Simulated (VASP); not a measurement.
# FeO in VASP: further runs

Runs on FeO. Level: PBE. Tasks: single point.

Program: VASP 6.6.1. These are calculated values, not measurements. Logs are shortened: lines on timing, memory, paths and dates and some standing lists are left out, and cuts for length are marked.

### 1 The cell of the first run

The cell holds a wire or tube with vacuum around it, 8 atoms: a = 13.600 Å, b = 11.500 Å, c = 2.715 Å, α = 90.00°, β = 90.00°, γ = 90.00°.

### 2 Single point, PBE, collinear spin, ferromagnetic start

INCAR

```
PREC = Accurate
ENCUT = 520
EDIFF = 1E-6
ISMEAR = 0
SIGMA = 0.05
LREAL = F
LASPH = T
NELM = 150
ALGO = Normal
ISIF = 2
LWAVE = F
LCHARG = T
ISPIN = 2
MAGMOM = 3.79 3.79 3.79 3.79 0.35 0.35 0.35 0.35
LORBIT = 11
LMAXMIX = 4
GGA = PE
LELF = T
LVHAR = T
NBANDS = 42
```

KPOINTS

```
regular mesh
0
Gamma
  1 1 11
```

POSCAR

```
FeO
1.0
   13.6000000000      0.0000000000      0.0000000000
    0.0000000000     11.5000000000      0.0000000000
    0.0000000000      0.0000000000      2.7154691807
Fe O
4 4
Direct
    0.5612018107      0.6524876522      0.0000000000
    0.4387981893      0.3475123478      0.5000000000
    0.5809136426      0.4564014541      0.5000000000
    0.4190863574      0.5435985459      0.0000000000
    0.6453181615      0.6075374594      0.5000000000
    0.3546818385      0.3924625406      0.0000000000
    0.5359704516      0.3210343636      0.0000000000
    0.4640295484      0.6789656364      0.5000000000
```

Potentials or basis: VASP PAW PBE potentials, release 64 (Fe, O).

Run with:

```
$ cat potpaw_PBE.64/Fe/POTCAR potpaw_PBE.64/O/POTCAR > POTCAR
$ mpirun -np 1 vasp_std > vasp.out
```

OUTCAR:

```text
PREC = Accurate
   ENCUT = 520
   EDIFF = 1E-6
   ISMEAR = 0
   LREAL = F
   LASPH = T
   NELM = 150
   ISIF = 2
   ISPIN = 2
   LORBIT = 11
   GGA = PE

 ion  position               nearest neighbor table
   1  0.561  0.652  0.000-   5 1.85   5 1.85   8 1.92   8 1.92   4 2.30   3 2.65   3 2.65
   2  0.439  0.348  0.500-   6 1.85   6 1.85   7 1.92   7 1.92   3 2.30   4 2.65   4 2.65
   3  0.581  0.456  0.500-   5 1.95   7 2.15   7 2.15   2 2.30   1 2.65   1 2.65   4 2.77   4 2.77

   4  0.419  0.544  0.000-   6 1.95   8 2.15   8 2.15   1 2.30   2 2.65   2 2.65   3 2.77   3 2.77

   5  0.645  0.608  0.500-   1 1.85   1 1.85   3 1.95
   6  0.355  0.392  0.000-   2 1.85   2 1.85   4 1.95
   7  0.536  0.321  0.000-   2 1.92   2 1.92   3 2.15   3 2.15
   8  0.464  0.679  0.500-   1 1.92   1 1.92   4 2.15   4 2.15

  LATTYP: Found a simple orthorhombic cell.
 ALAT       =     2.7154691807
 B/A-ratio  =     4.2349955881
 C/A-ratio  =     5.0083426086

  Lattice vectors:

 A1 = (   0.0000000000,   0.0000000000,  -2.7154691807)
 A2 = (   0.0000000000,  11.5000000000,   0.0000000000)
 A3 = (  13.6000000000,   0.0000000000,   0.0000000000)

Analysis of symmetry for initial positions (statically):
=====================================================================
 Subroutine PRICEL returns:
 Original cell was already a primitive cell.

 Routine SETGRP: Setting up the symmetry group for a
 simple orthorhombic supercell.

 Subroutine GETGRP returns: Found  4 space group operations
 (whereof  2 operations were pure point group operations)
 out of a pool of  8 trial point group operations.

The static configuration has the point symmetry C_1h.
 The point group associated with its full space group is C_2h.

Analysis of symmetry for dynamics (positions and initial velocities):
=====================================================================
 Subroutine PRICEL returns:
 Original cell was already a primitive cell.

 Routine SETGRP: Setting up the symmetry group for a
 simple orthorhombic supercell.

 Subroutine GETGRP returns: Found  4 space group operations
 (whereof  2 operations were pure point group operations)
 out of a pool of  8 trial point group operations.

The dynamic configuration has the point symmetry C_1h.
 The point group associated with its full space group is C_2h.

Analysis of structural, dynamic, and magnetic symmetry:
=====================================================================
 Subroutine PRICEL returns:
 Original cell was already a primitive cell.

 Routine SETGRP: Setting up the symmetry group for a
 simple orthorhombic supercell.

 Subroutine GETGRP returns: Found  4 space group operations
 (whereof  2 operations were pure point group operations)
 out of a pool of  8 trial point group operations.

The overall configuration has the point symmetry C_1h.
 The point group associated with its full space group is C_2h.

 Subroutine INISYM returns: Found  4 space group operations
 (whereof  2 operations are pure point group operations),
 and found     1 'primitive' translations

----------------------------------------------------------------------------------------

                                     Primitive cell

  volume of cell :     424.6994

  direct lattice vectors                    reciprocal lattice vectors
    13.600000000  0.000000000  0.000000000     0.073529412  0.000000000  0.000000000
     0.000000000 11.500000000  0.000000000     0.000000000  0.086956522  0.000000000
     0.000000000  0.000000000  2.715469181     0.000000000  0.000000000  0.368260486

  length of vectors
    13.600000000 11.500000000  2.715469181     0.073529412  0.086956522  0.368260486

  position of ions in fractional coordinates (direct lattice)
     0.561201811  0.652487652  0.000000000
     0.438798189  0.347512348  0.500000000
     0.580913643  0.456401454  0.500000000
     0.419086357  0.543598546  0.000000000
     0.645318162  0.607537459  0.500000000
     0.354681838  0.392462541  0.000000000
     0.535970452  0.321034364  0.000000000
     0.464029548  0.678965636  0.500000000

[... 47 lines left out ...]
   total plane-waves  NPLWV = 194400
   dimension x,y,z NGX =   108 NGY =   90 NGZ =   20
   dimension x,y,z NGXF=   216 NGYF=  180 NGZF=   40
   ions per type =               4   4
   NGX,Y,Z   is equivalent  to a cutoff of  13.20, 13.01, 12.24 a.u.
   NGXF,Y,Z  is equivalent  to a cutoff of  26.40, 26.02, 24.49 a.u.
 SYSTEM =  unknown system
   PREC   = accura    normal or accurate (medium, high low for compatibility)
   ISTART =      0    job   : 0-new  1-cont  2-samecut
   ICHARG =      2    charge: 1-file 2-atom 10-const
   ISPIN  =      2    spin polarized calculation?
   LNONCOLLINEAR =      F non collinear calculations
   LSORBIT =      F    spin-orbit coupling
   LASPH  =      T    aspherical Exc in radial PAW
   ENCUT  =  520.0 eV  38.22 Ry    6.18 a.u.  25.29 21.38  5.05*2*pi/ulx,y,z
   NELM   =    150;   NELMIN=  2; NELMDL= -5     # of ELM steps
   EDIFF  = 0.1E-05   stopping-criterion for ELM
   LREAL  =      F    real-space projection
   EDIFFG = 0.1E-04   stopping-criterion for IOM
   NSW    =      0    number of steps for IOM
   IBRION =     -1    ionic relax: 0-MD 1-quasi-New 2-CG
   NFREE  =      0    steps in history (QN), initial steepest desc. (CG)
   ISIF   =      2    stress and relaxation
   ISYM   =      2    0-nonsym 1-usesym 2-fastsym
   POTIM  = 0.5000    time-step for ionic-motion
   TEBEG  =    0.0;   TEEND  =   0.0 temperature during run
   PSTRESS=    0.0 pullay stress
   NELECT =      56.0000    total number of electrons
   NUPDOWN=      -1.0000    fix difference up-down
   EMIN   =  10.00;   EMAX   =-10.00  energy-range for DOS
   EFERMI =   0.00;   METHOD = LEGACY
   ISMEAR =     0;   SIGMA  =   0.05  broadening in eV -4-tet -1-fermi 0-gaus
   EFERMI_NEDOS =   21; number of points for ismear=-14 and -15
   IALGO  =     38    algorithm
   IMIX   =      4    mixing-type and parameters
     AMIX     =   0.40;   BMIX     =  1.00
     AMIX_MAG =   1.60;   BMIX_MAG =  1.00
  volume/ion in A,a.u.               =      53.09       358.25
  Fermi-wavevector in a.u.,A,eV,Ry     =   0.833253  1.574620  9.446672  0.694311
  Thomas-Fermi vector in A             =   1.946446
   LORBIT       =     11    0 simple, 1 ext, 2 COOP (PROOUT), +10 PAW based schemes
   GGA     = PE    functional components
   LHFCALC =     F    Hartree Fock is set to
   AEXX    =    0.0000 exact exchange contribution
   IVDW    =     0    specifies the selected vdW correction
   LEPSILON=     F    determine dielectric tensor
   LRPA    =     F    only Hartree local field effects (RPA)
 spin polarized calculation
 Gauss-broadening in eV      SIGMA  =   0.05
  energy-cutoff  :      520.00
  volume of cell :      424.70
 maximum number of plane-waves:     11510
 NGX is ok and might be reduce to   108

 number of electron      55.9999981 magnetization      11.9999520

 Free energy of the ion-electron system (eV)
  ---------------------------------------------------
  ext. energy  EPLUGINS =         0.00000000
  ---------------------------------------------------
  free energy    TOTEN  =       -58.23953036 eV

  energy without entropy =      -58.23494213  energy(sigma->0) =      -58.23723625

 E-fermi :  -3.2263     XC(G=0):  -3.2193

 val. band max:       -3.2420944478   @ k =   0.0000   0.0000   0.2727
 cond. band min:      -3.1157328755   @ k =   0.0000   0.0000   0.0909
 fundamental gap:      0.1263615723
 Fermi energy:        -3.2263193349

 spin component 1

 k-point     1 :       0.0000    0.0000    0.0000
  band No.  band energies     occupation
      1     -22.8897      1.00000
      2     -22.7261      1.00000
      3     -21.9665      1.00000
      4     -21.8107      1.00000
      5     -10.0950      1.00000
      6     -10.0612      1.00000
[... 247 lines left out ...]
     39       3.0542      0.00000
     40       3.5269      0.00000
 Fermi energy:        -3.2263193349

 spin component 2

 k-point     1 :       0.0000    0.0000    0.0000
  band No.  band energies     occupation
      1     -22.6117      1.00000
      2     -22.4537      1.00000
      3     -21.6830      1.00000
      4     -21.5372      1.00000
      5      -9.3729      1.00000
      6      -9.2944      1.00000
[... 247 lines left out ...]
     39       4.0826      0.00000
     40       4.3972      0.00000
 [bands above 40 left out]

------------------------ aborting loop because EDIFF is reached ----------------------------------------

  FORCE on cell =-STRESS in cart. coord.  units (eV):
  Direction    XX          YY          ZZ          XY          YZ          ZX
  --------------------------------------------------------------------------------------
  -------------------------------------------------------------------------------------
  Total        0.6094027      0.1766866      0.7877980     -0.1682297      0.0000000      0.0000000
  in kB        2.2989702      0.6665496      2.9719658     -0.6346461      0.0000000      0.0000000
  external PRESSURE =       1.9791619 kB  Pullay stress =       0.0000000 kB

 VOLUME and BASIS-vectors are now :
 -----------------------------------------------------------------------------
  energy-cutoff  :      520.00
  volume of cell :      424.70
      direct lattice vectors                 reciprocal lattice vectors
    13.600000000  0.000000000  0.000000000     0.073529412  0.000000000  0.000000000
     0.000000000 11.500000000  0.000000000     0.000000000  0.086956522  0.000000000
     0.000000000  0.000000000  2.715469181     0.000000000  0.000000000  0.368260486

 POSITION                                       TOTAL-FORCE (eV/Angst)
 -----------------------------------------------------------------------------------
      7.63234      7.50361      0.00000        -0.036264      0.098299      0.000000
      5.96766      3.99639      1.35773         0.036264     -0.098299      0.000000
      7.90043      5.24862      1.35773        -0.011863     -0.056301      0.000000
      5.69957      6.25138      0.00000         0.011863      0.056301      0.000000
      8.77633      6.98668      1.35773         0.172257     -0.051813      0.000000
      4.82367      4.51332      0.00000        -0.172257      0.051813      0.000000
      7.28920      3.69190      0.00000         0.116176     -0.001530      0.000000
      6.31080      7.80810      1.35773        -0.116176      0.001530      0.000000
 -----------------------------------------------------------------------------------
    total drift:                                0.000000      0.000000     -0.000000

  FREE ENERGIE OF THE ION-ELECTRON SYSTEM (eV)
  ---------------------------------------------------
  free  energy   TOTEN  =       -58.2395303597 eV

  energy  without entropy=      -58.2349421338  energy(sigma->0) =      -58.23723625

 total charge

# of ion       s       p       d       tot
------------------------------------------
    1        0.461   0.634   6.266   7.361
    2        0.461   0.634   6.266   7.361
    3        0.372   0.406   6.186   6.964
    4        0.372   0.406   6.186   6.964
    5        1.577   3.398   0.000   4.975
    6        1.577   3.398   0.000   4.975
    7        1.572   3.379   0.000   4.950
    8        1.572   3.379   0.000   4.950
--------------------------------------------------
tot          7.966  15.632  24.903  48.501

 magnetization (x)

# of ion       s       p       d       tot
------------------------------------------
    1        0.028   0.019   2.305   2.352
    2        0.028   0.019   2.305   2.352
    3        0.020   0.001   3.136   3.157
    4        0.020   0.001   3.136   3.157
    5        0.003   0.124   0.000   0.127
    6        0.003   0.124   0.000   0.127
    7        0.007   0.145   0.000   0.152
    8        0.007   0.145   0.000   0.152
--------------------------------------------------
tot          0.116   0.578  10.881  11.576
```

It took 5.6 min on 1 thread of Intel Xeon 6975P-C (Granite Rapids), shared host; peak memory 0.68 GiB.

What came out:

* Free energy: -58.2395 eV
* Largest force: 0.180 eV/Å
* Band gap on the k mesh: zero (filled and empty bands overlap)
* Net moment: 12.00 μB per cell
* Site moments: Fe +2.35, +3.16 (each value once); O +0.13, +0.15 (each value once) μB
* Valence electrons inside the program's atomic spheres: Fe 7.36, 6.96 (each value once); O 4.97, 4.95 (each value once)

Forces in eV/Å, atoms in the order of the input:
```
Fe  -0.036  0.098  0.000
Fe   0.036 -0.098  0.000
Fe  -0.012 -0.056  0.000
Fe   0.012  0.056  0.000
O    0.172 -0.052  0.000
O   -0.172  0.052  0.000
O    0.116 -0.002  0.000
O   -0.116  0.002  0.000
```

Levels at points of the mesh, in eV from the Fermi level:
Spin up:
```csv
k point,band 32,band 33,band 34,band 35,band 36,band 37
"(0.00, 0.00, 0.00)",-1.01,-0.71,-0.40,1.65,1.85,2.13
```
Spin down:
| k point | band 20 | band 21 | band 22 | band 23 | band 24 | band 25 |
| --- | --- | --- | --- | --- | --- | --- |
| (0.00, 0.00, 0.00) | -0.56 | -0.15 | -0.13 | -0.08 | 0.30 | 0.40 |

Caveat: semilocal functionals often make such compounds metallic where correlation or magnetic order opens a gap, which also shifts bond lengths; the run started ferromagnetic, and an antiferromagnetic order may lie lower in energy. With open d or f shells a metallic result of PBE can be an artefact of self-interaction; +U or a hybrid may open a gap.

[end of part 1 of 2]

The gap in the log of VASP goes by the Fermi energy; the results here count the filled bands.